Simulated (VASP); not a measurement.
Set up this calculation in VASP 6.6.1, as the native input.

```yaml
Task: single point
Functional: PBE
Potentials_or_basis: VASP PAW PBE potentials, release 64 (Rb_sv, K_sv)
Cutoff: 520 eV
k_mesh: 2 × 2 × 1
Occupations: gaussian, width 0.15 eV
Spin: no spin polarisation
Dipole_correction: no
Further_INCAR_settings: LREAL = Auto; ALGO = Normal; EDIFF = 1e-07; NBANDS = 90
```

The structure of KRb16 lies in POSCAR:

```
KRb16
1.0
   11.1800000000      0.0000000000      0.0000000000
    5.5900000000      7.9054540000      0.0000000000
    0.0000000000      0.0000000000     24.8581810000
Rb K
16 1
Direct
   -0.2500000000      0.5000000000      0.0402282050
    0.2500000000      0.5000000000      0.0402282050
   -0.2500000000      1.0000000000      0.0402282050
    0.2500000000      1.0000000000      0.0402282050
   -0.0020146831      0.0018272195      0.2046937787
    0.5023737244      0.0019625691      0.2007359670
    0.0017093207      0.4999180313      0.2007488400
    0.4987489036      0.5038794736      0.2064628542
   -0.2274544501      0.4981391328      0.3619525097
    0.2245356342      0.5174131682      0.3647532778
   -0.2714213278      1.0244516001      0.3616811302
    0.2713235372      0.9909482744      0.3587338913
    0.0027594032      0.0171971148      0.5123194251
    0.4867695642      0.0366730361      0.5318581034
   -0.0220340142      0.5353488870      0.5408028447
    0.4943220786      0.5297275779      0.5145217182
    0.7164882601      0.1790576480      0.6615333600
```

These files were run (other wordings do the same):

INCAR

```
SYSTEM = KRb16
ALGO = Normal ; EDIFF = 1E-7
ENCUT = 520 ; GGA = PE
ISIF = 2 ; ISMEAR = 0
LASPH = .TRUE. ; LCHARG = .FALSE.
LREAL = Auto ; LWAVE = .FALSE.
NBANDS = 90 ; NELM = 60
PREC = Accurate ; SIGMA = 0.15
```

KPOINTS

```
k-points
0
G
  2 2 1
  0 0 0
```

Potentials or basis: VASP PAW PBE potentials, release 64 (Rb_sv, K_sv).

The run is started by

```console
$ cat potpaw_PBE.64/Rb_sv/POTCAR potpaw_PBE.64/K_sv/POTCAR > POTCAR
$ mpirun -np 1 vasp_std > vasp.out
```

It gave:

```yaml
Largest_force: 0.025 eV/Å
Band_gap_on_the_k_mesh: zero (an odd number of electrons rules out a gap without spin polarisation)
```

Caveat: there is no dipole correction, which matters where the two faces differ.

Run time: 33 min on 1 thread of Intel(R) Xeon(R) Platinum 8488C (Sapphire Rapids), on a shared host, peak memory 1.9 GiB.
